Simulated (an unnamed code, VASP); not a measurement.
Given: the input of a run of VASP 6.6.1 on AlAs.

File INCAR:

```
PREC = Accurate
ENCUT = 500
EDIFF = 1E-6
ISMEAR = -1
SIGMA = 0.05
LREAL = F
LASPH = T
NELM = 120
ALGO = Normal
ISIF = 2
LWAVE = F
LCHARG = T
GGA = RP
IVDW = 13
LELF = T
LVHAR = T
NBANDS = 11
GGA_COMPAT = F
```

Contents of KPOINTS:

```
Automatic mesh
0
Gamma
  8 8 8
```

File POSCAR:

```
AlAs
1.0
    0.0000000000      2.8304000000      2.8304000000
    2.8304000000      0.0000000000      2.8304000000
    2.8304000000      2.8304000000      0.0000000000
As Al
1 1
Direct
    0.7500000000      0.7500000000      0.7500000000
    0.0000000000      0.0000000000      0.0000000000
```

Potentials or basis: VASP PAW PBE potentials, release 64 (As, Al).

Run with:

```console
$ cat potpaw_PBE.64/As/POTCAR potpaw_PBE.64/Al/POTCAR > POTCAR
$ mpirun -np 1 vasp_std > vasp.out
```

**Question.** Translate it to the unnamed code. Potentials there: unnamed-code PAW.

**Answer.** As run (the cutoff follows the program's own potentials):

Contents of input.yaml:

```yaml
crystal:
  lattice:
    - [0.0, 2.8304, 2.8304]
    - [2.8304, 0.0, 2.8304]
    - [2.8304, 2.8304, 0.0]
  atoms:
    - { symbol: As, position: [0.75, 0.75, 0.75] }
    - { symbol: Al, position: [0.0, 0.0, 0.0] }
hamiltonian:
  xc: rpbe
  pseudopotentials: { kind: paw }
  dispersion: d4
kpoints:
  mp_grid: { grid: [8, 8, 8] }
scf:
  occupations: { method: fermi_dirac, width: 0.05 }
output:
  forces: true
  stress: true
  eigenvalues: true
```

Potentials or basis: unnamed-code PAW.

The run is started by

```console
$ dft run input.yaml --threads 2 --pin off --max-ram 5120MiB --backend cpu --events-out ev --progress --plain --runs-dir out
```

Both were run:

|  | VASP | unnamed code | unnamed code less VASP |
| --- | --- | --- | --- |
| gap on the k mesh at the Fermi level (eV) | 1.51 | 1.52 | +0.008 |
| least direct gap on the mesh (eV) | 2.19 | 2.19 | -0.007 |
| pressure (GPa) | -1.0 | -1.1 | -0.08 |

VASP's potentials were made for PBE, not for RPBE. VASP's potentials hold 8 valence electrons a cell and the unnamed code's 18, so a difference there can come from the potentials and not from the codes.

Run times:

|  | VASP | unnamed code |
| --- | --- | --- |
| wall time | not given | 0.53 s |
| run on | 1 core | 2 threads |
| processor | AMD EPYC 7R13 | Intel Xeon Platinum 8581C (Emerald Rapids) |
| launch command | `mpirun -np 1 vasp_std > vasp.out` | `dft run input.yaml --threads 2 --pin off --max-ram 5120MiB --backend cpu --events-out ev --progress --plain --runs-dir out` |

Each time is that of a single run on a shared host, so it is rough. A time includes anything else that the run computed. The unnamed code was a development build. These times show the scale of the cost.
